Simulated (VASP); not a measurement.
BaTe:

```xyz
2
Lattice="0.0000 3.9142 3.9142 3.9142 0.0000 3.9142 3.9142 3.9142 0.0000" Properties=species:S:1:pos:R:3 pbc="T T T"
Ba    0.0000    0.0000    0.0000
Te    1.9571    1.9571    1.9571
```

Program: VASP 6.6.1. Alike in all runs: task single point; no spin polarisation; cell as given; k mesh 4 × 4 × 4; cutoff (eV) 520; smearing gaussian 0.01 eV.

Question: Order these runs on this cell by their band gap on the k mesh, lowest first.
A. level HSE06; potentials or basis VASP PAW PBE potentials, release 64 (Ba_sv, Te); grid for exact exchange (PRECFOCK) Normal; share of exact exchange 0.25; screening parameter 0.2079 1/Å
B. level r2SCAN; potentials or basis VASP PAW PBE potentials, release 64 (Ba_sv, Te)
C. level LDA; potentials or basis VASP PAW LDA potentials, release 64 (Ba_sv, Te)
D. level PBE; potentials or basis VASP PAW PBE potentials, release 64 (Ba_sv, Te)

Answer: C (2.31 eV), D (2.58 eV), B (2.95 eV), A (3.29 eV).

Caveats: the structure was generated, so it needn't be the stable form of BaTe; spin-orbit coupling is left out, which moves the levels of the heavy elements.

A k mesh can miss the band edges.

Wall-clock times with 2 atoms in the input: LDA single point, 14 s; PBE single point, 18 s; r2SCAN single point, 78 s; HSE06 single point, 6.6 min. They ran on one MPI rank of Intel Xeon Platinum 8488C (Sapphire Rapids). The times give a sense of scale, and aren't a controlled comparison. The hosts were shared, so the times are rough.
